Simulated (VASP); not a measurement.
Write the native input for VASP 6.6.1 that does the following.

```yaml
Task: single point
Functional: PBEsol
Potentials_or_basis: VASP PAW PBE potentials, release 64 (K_sv, S, Sc_sv)
Cutoff: 520 eV
k_mesh: 4 × 2 × 4
Occupations: fermi-dirac, width 0.05 eV
Spin: no spin polarisation
Dipole_correction: no
Further_INCAR_settings: ALGO = Normal; EDIFF = 1e-06; NBANDS = 42
```

The structure of KScS2 lies in POSCAR:

```
KScS2
1.0
    4.4426255277      0.0068315958      0.0010127295
   -0.0076218094      4.9497254831      0.0060422479
   -0.0032518463     -0.0120383291      9.8405488768
K S Sc
2 4 2
Direct
   -0.2567228271      0.1349093018     -0.1453383352
    0.2430292077      0.6349088497      0.1503879848
    0.2431309813      0.1349088038      0.5347195765
    0.7429664728      0.1349071417      0.1746216318
   -0.2568250811      0.6349064680      0.4703331649
    0.2433401551      0.6349087604     -0.1695687535
    0.7430609882      0.1349074078      0.4076405649
    0.2432453238      0.6349088950      0.5974129024
```

One way to write it, as run:

INCAR

```
SYSTEM = KScS2
PREC = Accurate ; ENCUT = 520
EDIFF = 1E-6 ; ISMEAR = -1
SIGMA = 0.05 ; LREAL = .FALSE.
LASPH = .TRUE. ; NELM = 60
ALGO = Normal ; ISIF = 2
LWAVE = .FALSE. ; LCHARG = .TRUE.
GGA = PS ; LELF = .TRUE.
LVHAR = .TRUE. ; NBANDS = 42
```

KPOINTS

```
Automatic mesh
0
G
  4 2 4
  0 0 0
```

Potentials or basis: VASP PAW PBE potentials, release 64 (K_sv, S, Sc_sv).

The run is started by

```sh
$ cat potpaw_PBE.64/K_sv/POTCAR potpaw_PBE.64/S/POTCAR potpaw_PBE.64/Sc_sv/POTCAR > POTCAR
$ mpirun -np 1 vasp_std > vasp.out
```

It gave:

- Pressure: 0.1 GPa
- Largest force: 0.031 eV/Å
- Band gap on the k mesh: 1.40 eV

Caveat: the k points lie up to 0.63 Å⁻¹ apart; the PAW data sets were made with another functional, which shifts forces and pressure a little.

Run time: 100 s on 1 thread of Intel(R) Xeon(R) 6975P-C (Granite Rapids) (shared host), peak memory 0.41 GiB.
